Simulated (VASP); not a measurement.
# Zn2S in VASP: a series of runs

Zn2S is run at these levels: PBE; tasks: single point.

Everything below comes from runs of VASP 6.6.1. Logs are shortened: lines on timing, memory, paths and dates and some standing lists are left out, and cuts for length are marked.

### 1 The cell of the first run

The typed cell holds 6 atoms: a = 5.266 Å, b = 5.266 Å, c = 3.818 Å, α = 90.00°, β = 90.00°, γ = 90.00°.

The cell was generated, and may not be a known phase.

### 2 Single point, PBE

INCAR

```
PREC = Accurate ; ENCUT = 500
EDIFF = 1E-6 ; ISMEAR = 0
SIGMA = 0.2 ; LREAL = F
LASPH = T ; NELM = 120
ALGO = Normal ; ISIF = 2
LWAVE = F ; LCHARG = T
GGA = PE ; LELF = T
LVHAR = T ; NBANDS = 39
GGA_COMPAT = F
```

KPOINTS

```
Automatic mesh
0
Gamma
  4 4 3
```

POSCAR

```
Zn2S
1.0
    5.2658275346      0.0000000000      0.0000000000
    0.0000000000      5.2658275346      0.0000000000
    0.0000000000      0.0000000000      3.8180255232
Zn S
4 2
Direct
    0.2500000000      0.7500000000      0.0000000000
    0.7500000000      0.2500000000      0.0000000000
    0.7500000000      0.7500000000      0.0000000000
    0.2500000000      0.2500000000      0.0000000000
    0.5000000000      0.0000000000      0.4997717317
    0.0000000000      0.5000000000      0.5002282683
```

Potentials or basis: VASP PAW PBE potentials, release 64 (Zn, S).

On the command line:

```
> cat potpaw_PBE.64/Zn/POTCAR potpaw_PBE.64/S/POTCAR > POTCAR
> mpirun -np 1 vasp_std > vasp.out
```

OUTCAR:

```text
PREC = Accurate
   ENCUT = 500
   EDIFF = 1E-6
   ISMEAR = 0
   LREAL = F
   LASPH = T
   NELM = 120
   ISIF = 2
   GGA = PE

 ion  position               nearest neighbor table
   1  0.250  0.750  0.000-   3 2.63   4 2.63   4 2.63   3 2.63   5 2.67   6 2.67   6 2.67   5 2.67

   2  0.750  0.250  0.000-   3 2.63   4 2.63   3 2.63   4 2.63   5 2.67   6 2.67   6 2.67   5 2.67

   3  0.750  0.750  0.000-   1 2.63   2 2.63   2 2.63   1 2.63   5 2.67   6 2.67   6 2.67   5 2.67

   4  0.250  0.250  0.000-   1 2.63   2 2.63   1 2.63   2 2.63   5 2.67   6 2.67   6 2.67   5 2.67

   5  0.500  0.000  0.500-   1 2.67   2 2.67   3 2.67   4 2.67   1 2.67   2 2.67   3 2.67   4 2.67

   6  0.000  0.500  0.500-   1 2.67   2 2.67   3 2.67   4 2.67   1 2.67   2 2.67   3 2.67   4 2.67

  LATTYP: Found a simple tetragonal cell.
 ALAT       =     5.2658275346
 C/A-ratio  =     0.7250570776

  Lattice vectors:

 A1 = (   5.2658275346,   0.0000000000,   0.0000000000)
 A2 = (   0.0000000000,   5.2658275346,   0.0000000000)
 A3 = (   0.0000000000,   0.0000000000,   3.8180255232)

Analysis of symmetry for initial positions (statically):
=====================================================================
 Subroutine PRICEL returns:
 Original cell was already a primitive cell.

 Routine SETGRP: Setting up the symmetry group for a
 simple tetragonal supercell.

 Subroutine GETGRP returns: Found 16 space group operations
 (whereof  8 operations were pure point group operations)
 out of a pool of 16 trial point group operations.

The static configuration has the point symmetry D_2d.
 The point group associated with its full space group is D_4h.

Analysis of symmetry for dynamics (positions and initial velocities):
=====================================================================
 Subroutine PRICEL returns:
 Original cell was already a primitive cell.

 Routine SETGRP: Setting up the symmetry group for a
 simple tetragonal supercell.

 Subroutine GETGRP returns: Found 16 space group operations
 (whereof  8 operations were pure point group operations)
 out of a pool of 16 trial point group operations.

The dynamic configuration has the point symmetry D_2d.
 The point group associated with its full space group is D_4h.

 Subroutine INISYM returns: Found 16 space group operations
 (whereof  8 operations are pure point group operations),
 and found     1 'primitive' translations

----------------------------------------------------------------------------------------

                                     Primitive cell

  volume of cell :     105.8698

  direct lattice vectors                    reciprocal lattice vectors
     5.265827535  0.000000000  0.000000000     0.189903675  0.000000000  0.000000000
     0.000000000  5.265827535  0.000000000     0.000000000  0.189903675  0.000000000
     0.000000000  0.000000000  3.818025523     0.000000000  0.000000000  0.261915483

  length of vectors
     5.265827535  5.265827535  3.818025523     0.189903675  0.189903675  0.261915483

  position of ions in fractional coordinates (direct lattice)
     0.250000000  0.750000000  0.000000000
     0.750000000  0.250000000  0.000000000
     0.750000000  0.750000000  0.000000000
     0.250000000  0.250000000  0.000000000
     0.500000000  0.000000000  0.499771732
     0.000000000  0.500000000  0.500228268

  ion indices of the primitive-cell ions
   primitive index   ion index
                 1           1
                 2           2
                 3           3
                 4           4
                 5           5
                 6           6

----------------------------------------------------------------------------------------

 KPOINTS: Automatic mesh

Automatic generation of k-mesh.
 Grid dimensions read from file:
 generate k-points for:    4    4    3

 Generating k-lattice:

  Cartesian coordinates                     Fractional coordinates (reciprocal lattice)
     0.047475919  0.000000000  0.000000000     0.250000000  0.000000000  0.000000000
     0.000000000  0.047475919  0.000000000     0.000000000  0.250000000  0.000000000
     0.000000000  0.000000000  0.087305161     0.000000000  0.000000000  0.333333333

  Length of vectors
     0.047475919  0.047475919  0.087305161

  Shift w.r.t. Gamma in fractional coordinates (k-lattice)
     0.000000000  0.000000000  0.000000000

 Subroutine IBZKPT returns following result:
 ===========================================

 Found     12 irreducible k-points:

 Following reciprocal coordinates:
            Coordinates               Weight
  0.000000  0.000000  0.000000      1.000000
  0.250000  0.000000  0.000000      4.000000
  0.500000  0.000000  0.000000      2.000000
  0.250000  0.250000  0.000000      4.000000
  0.500000  0.250000  0.000000      4.000000
  0.500000  0.500000  0.000000      1.000000
  0.000000  0.000000  0.333333      2.000000
  0.250000  0.000000  0.333333      8.000000
  0.500000  0.000000  0.333333      4.000000
  0.250000  0.250000  0.333333      8.000000
  0.500000  0.250000  0.333333      8.000000
  0.500000  0.500000  0.333333      2.000000
   k-points           NKPTS =     12   k-points in BZ     NKDIM =     12   number of bands    NBANDS=     39
   number of dos      NEDOS =    301   number of ions     NIONS =      6
   total plane-waves  NPLWV =  44800
   dimension x,y,z NGX =    40 NGY =   40 NGZ =   28
   dimension x,y,z NGXF=    80 NGYF=   80 NGZF=   56
   ions per type =               4   2
   NGX,Y,Z   is equivalent  to a cutoff of  12.63, 12.63, 12.19 a.u.
   NGXF,Y,Z  is equivalent  to a cutoff of  25.26, 25.26, 24.38 a.u.
 SYSTEM =  unknown system
   PREC   = accura    normal or accurate (medium, high low for compatibility)
   ISTART =      0    job   : 0-new  1-cont  2-samecut
   ICHARG =      2    charge: 1-file 2-atom 10-const
   ISPIN  =      1    spin polarized calculation?
   LNONCOLLINEAR =      F non collinear calculations
   LSORBIT =      F    spin-orbit coupling
   LASPH  =      T    aspherical Exc in radial PAW
   ENCUT  =  500.0 eV  36.75 Ry    6.06 a.u.   9.60  9.60  6.96*2*pi/ulx,y,z
   NELM   =    120;   NELMIN=  2; NELMDL= -5     # of ELM steps
   EDIFF  = 0.1E-05   stopping-criterion for ELM
   LREAL  =      F    real-space projection
   EDIFFG = 0.1E-04   stopping-criterion for IOM
   NSW    =      0    number of steps for IOM
   IBRION =     -1    ionic relax: 0-MD 1-quasi-New 2-CG
   NFREE  =      0    steps in history (QN), initial steepest desc. (CG)
   ISIF   =      2    stress and relaxation
   ISYM   =      2    0-nonsym 1-usesym 2-fastsym
   POTIM  = 0.5000    time-step for ionic-motion
   TEBEG  =    0.0;   TEEND  =   0.0 temperature during run
   PSTRESS=    0.0 pullay stress
   NELECT =      60.0000    total number of electrons
   NUPDOWN=      -1.0000    fix difference up-down
   EMIN   =  10.00;   EMAX   =-10.00  energy-range for DOS
   EFERMI =   0.00;   METHOD = LEGACY
   ISMEAR =     0;   SIGMA  =   0.20  broadening in eV -4-tet -1-fermi 0-gaus
   EFERMI_NEDOS =   21; number of points for ismear=-14 and -15
   IALGO  =     38    algorithm
   IMIX   =      4    mixing-type and parameters
     AMIX     =   0.40;   BMIX     =  1.00
     AMIX_MAG =   1.60;   BMIX_MAG =  1.00
  volume/ion in A,a.u.               =      17.64       119.07
  Fermi-wavevector in a.u.,A,eV,Ry     =   1.354777  2.560158 24.972423  1.835421
  Thomas-Fermi vector in A             =   2.481920
   LORBIT       =      0    0 simple, 1 ext, 2 COOP (PROOUT), +10 PAW based schemes
   GGA     = PE    functional components
   LHFCALC =     F    Hartree Fock is set to
   AEXX    =    0.0000 exact exchange contribution
   IVDW    =     0    specifies the selected vdW correction
   LEPSILON=     F    determine dielectric tensor
   LRPA    =     F    only Hartree local field effects (RPA)
 non-spin polarized calculation
 Gauss-broadening in eV      SIGMA  =   0.20
  energy-cutoff  :      500.00
  volume of cell :      105.87
 maximum number of plane-waves:      2700
 NGX is ok and might be reduce to    40

 number of electron      60.0000027 magnetization

 Free energy of the ion-electron system (eV)
  ---------------------------------------------------
  ext. energy  EPLUGINS =         0.00000000
  ---------------------------------------------------
  free energy    TOTEN  =       -12.99262841 eV

  energy without entropy =      -12.96397484  energy(sigma->0) =      -12.97830162

 E-fermi :   3.4037     XC(G=0): -10.4885

 val. band max:        3.3756906682   @ k =   0.2500   0.2500   0.0000
 cond. band min:       3.5049526741   @ k =   0.2500   0.2500   0.0000
 fundamental gap:      0.1292620059
 Fermi energy:         3.4036805568

 k-point     1 :       0.0000    0.0000    0.0000
  band No.  band energies     occupation
      1     -10.7704      2.00000
      2      -9.6440      2.00000
      3      -4.4811      2.00000
      4      -4.4207      2.00000
      5      -4.3919      2.00000
      6      -4.3919      2.00000
[... 31 lines left out ...]
     38       8.9637      0.00000
     39       8.9637      0.00000

 k-point     2 :       0.2500    0.0000    0.0000
  band No.  band energies     occupation
      1     -10.6213      2.00000
      2      -9.8271      2.00000
      3      -4.3954      2.00000
      4      -4.3799      2.00000
      5      -4.3484      2.00000
      6      -4.2244      2.00000
[... 31 lines left out ...]
     38       9.1254      0.00000
     39       9.5518      0.00000

 k-point     3 :       0.5000    0.0000    0.0000
  band No.  band energies     occupation
      1     -10.2409      2.00000
      2     -10.2409      2.00000
      3      -4.3379      2.00000
      4      -4.3379      2.00000
      5      -4.1770      2.00000
      6      -4.1770      2.00000
[... 328 lines left out ...]
 k-point    11 :       0.5000    0.2500    0.3333
  band No.  band energies     occupation
      1      -9.8207      2.00000
      2      -9.8207      2.00000
      3      -4.5462      2.00000
      4      -4.5462      2.00000
      5      -4.1174      2.00000
      6      -4.1174      2.00000
[... 31 lines left out ...]
     38       9.6559      0.00000
     39      10.8035      0.00000

 k-point    12 :       0.5000    0.5000    0.3333
  band No.  band energies     occupation
      1      -9.8050      2.00000
      2      -9.8050      2.00000
      3      -4.4121      2.00000
      4      -4.4121      2.00000
      5      -3.9104      2.00000
      6      -3.9104      2.00000
[... 31 lines left out ...]
     38       9.5972      0.00000
     39       9.7945      0.00000

------------------------ aborting loop because EDIFF is reached ----------------------------------------

  FORCE on cell =-STRESS in cart. coord.  units (eV):
  Direction    XX          YY          ZZ          XY          YZ          ZX
  --------------------------------------------------------------------------------------
  -------------------------------------------------------------------------------------
  Total        0.3855573      0.3855573      0.0423102      0.0000000      0.0000000      0.0000000
  in kB        5.8348194      5.8348194      0.6403007      0.0000000      0.0000000      0.0000000
  external PRESSURE =       4.1033132 kB  Pullay stress =       0.0000000 kB

 VOLUME and BASIS-vectors are now :
 -----------------------------------------------------------------------------
  energy-cutoff  :      500.00
  volume of cell :      105.87
      direct lattice vectors                 reciprocal lattice vectors
     5.265827535  0.000000000  0.000000000     0.189903675  0.000000000  0.000000000
     0.000000000  5.265827535  0.000000000     0.000000000  0.189903675  0.000000000
     0.000000000  0.000000000  3.818025523     0.000000000  0.000000000  0.261915483

 POSITION                                       TOTAL-FORCE (eV/Angst)
 -----------------------------------------------------------------------------------
      1.31646      3.94937      0.00000        -0.000000     -0.000000      0.000000
      3.94937      1.31646      0.00000        -0.000000      0.000000      0.000000
      3.94937      3.94937      0.00000         0.000000     -0.000000      0.000000
      1.31646      1.31646      0.00000         0.000000      0.000000      0.000000
      2.63291      0.00000      1.90814         0.000000      0.000000      0.005884
      0.00000      2.63291      1.90988         0.000000      0.000000     -0.005884
 -----------------------------------------------------------------------------------
    total drift:                               -0.000000      0.000000      0.000000

  FREE ENERGIE OF THE ION-ELECTRON SYSTEM (eV)
  ---------------------------------------------------
  free  energy   TOTEN  =       -12.9926284104 eV

  energy  without entropy=      -12.9639748352  energy(sigma->0) =      -12.97830162
```

It took 43 s on 1 thread of Intel Xeon 8259CL, shared host; peak memory 0.21 GiB.

What came out:

- Free energy: -12.9926 eV
- Pressure: 0.4 GPa
- Largest force: 0.006 eV/Å
- Band gap on the k mesh: zero (bands 30 and 31 overlap by 0.37 eV)

Forces on the atoms (eV/Å):
```
Zn   0.000  0.000  0.000
Zn   0.000  0.000  0.000
Zn   0.000  0.000  0.000
Zn   0.000  0.000  0.000
S    0.000  0.000  0.006
S    0.000  0.000 -0.006
```

Stress tensor (GPa, compression positive):
```
0.58 0.00 0.00
0.00 0.58 0.00
0.00 0.00 0.06
```

Levels at points of the mesh, in eV from the Fermi level:
```tsv
k point	band 28	band 29	band 30	band 31	band 32	band 33
(0.00, 0.00, 0.00)	-2.98	-1.83	-1.54	1.16	2.50	3.64
(0.50, 0.00, 0.00)	-2.71	-0.77	-0.77	1.70	1.70	3.51
(0.50, 0.50, 0.00)	-2.26	-1.53	-1.53	1.24	1.24	4.09
```

Caveat: the k points lie up to 0.55 Å⁻¹ apart; semilocal functionals underestimate gaps, and a narrow one can read as zero.

### 3 Single point, PBE

This run uses another cell than the first one, of 21.38 Å³/atom.

INCAR

```
SYSTEM = Zn2S
  PREC = Accurate
  ENCUT = 500
  EDIFF = 1E-6
  ISMEAR = 0
  SIGMA = 0.2
  LREAL = .FALSE.
  LASPH = .TRUE.
  NELM = 120
  ALGO = Normal
  ISIF = 2
  LWAVE = .FALSE.
  LCHARG = .FALSE.
  GGA = PE
  NBANDS = 39
  GGA_COMPAT = .FALSE.
```

KPOINTS

```
Automatic mesh
0
G
  3 3 4
  0 0 0
```

POSCAR

```
Zn2S
1.0
    6.1567122809      0.0000000000      0.0000000000
    0.0000000000      6.1567122809      0.0000000000
    0.0000000000      0.0000000000      3.3839423294
Zn S
4 2
Direct
    0.3153628041      0.0000000000      0.0000000000
    0.6846371959      0.0000000000      0.0000000000
    0.0000000000      0.3153628041      0.0000000000
    0.0000000000      0.6846371959      0.0000000000
    0.0000000000      0.0000000000      0.5000000000
    0.5000000000      0.5000000000      0.0000000000
```

Potentials or basis: VASP PAW PBE potentials, release 64 (Zn, S).

On the command line:

```
> cat potpaw_PBE.64/Zn/POTCAR potpaw_PBE.64/S/POTCAR > POTCAR
> mpirun -np 1 vasp_std > vasp.out
```

Wall time 64 s (1 thread of Intel Xeon (Emerald Rapids), shared host); peak memory 0.24 GiB.

It converged, with:

```yaml
Free_energy: -10.9137 eV
Pressure: 0.4 GPa
Largest_force: 0.007 eV/Å
Band_gap_on_the_k_mesh: zero (bands 30 and 31 overlap by 0.85 eV)
```

Forces on the atoms (eV/Å):
```
Zn  -0.007  0.000  0.000
Zn   0.007  0.000  0.000
Zn   0.000 -0.007  0.000
Zn   0.000  0.007  0.000
S    0.000  0.000  0.000
S    0.000  0.000  0.000
```

Stress tensor (GPa, compression positive):
```
0.63 0.00 0.00
0.00 0.63 0.00
0.00 0.00 0.01
```

Levels at points of the mesh, in eV from the Fermi level:
| k point | band 28 | band 29 | band 30 | band 31 | band 32 | band 33 |
| --- | --- | --- | --- | --- | --- | --- |
| (0.00, 0.00, 0.00) | -2.09 | -2.09 | 0.64 | 1.05 | 1.64 | 3.18 |
| (0.00, 0.00, 0.50) | -2.55 | -2.06 | -1.97 | -0.21 | -0.21 | 0.62 |

Caveat: the k points lie up to 0.46 Å⁻¹ apart, too coarse for converged energies and pressures of a metal.

The gap in the log of VASP goes by the Fermi energy; the results here count the filled bands.